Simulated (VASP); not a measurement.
Ag, 1 atom in the cell. It takes space group Fm-3m (No. 225, cubic). Conventional cell: a = 3.409 Å, b = 3.409 Å, c = 3.409 Å, α = 90.00°, β = 90.00°, γ = 90.00°. Within 3.2 Å of Ag (site symmetry m-3m) lie 12 Ag at 2.41 Å. 

* Program: VASP 6.6.1
* Task: single point
* Functional: PBEsol
* Potentials or basis: VASP PAW PBE potentials, release 64 (Ag)
* Cutoff: 500 eV
* k mesh: 19 × 19 × 19
* Occupations: fermi-dirac, width 0.08 eV
* Spin: no spin polarisation
* Dipole correction: no
* Further INCAR settings: ALGO = Normal; EDIFF = 1e-06; NBANDS = 12

Potentials or basis: VASP PAW PBE potentials, release 64 (Ag).

Run with:

```bash
$ cat potpaw_PBE.64/Ag/POTCAR > POTCAR
$ mpirun -np 1 vasp_std > vasp.out
```

Hardware: 1 thread of Intel(R) Xeon(R) Processor (Emerald Rapids), on a shared host.

**Question.** Estimate the wall time of this run.

**Answer.** Wall time 28 s on 1 thread of Intel(R) Xeon(R) Processor (Emerald Rapids), on a shared host, peak memory 0.14 GiB. Counts: scf iterations 11, k points 220.
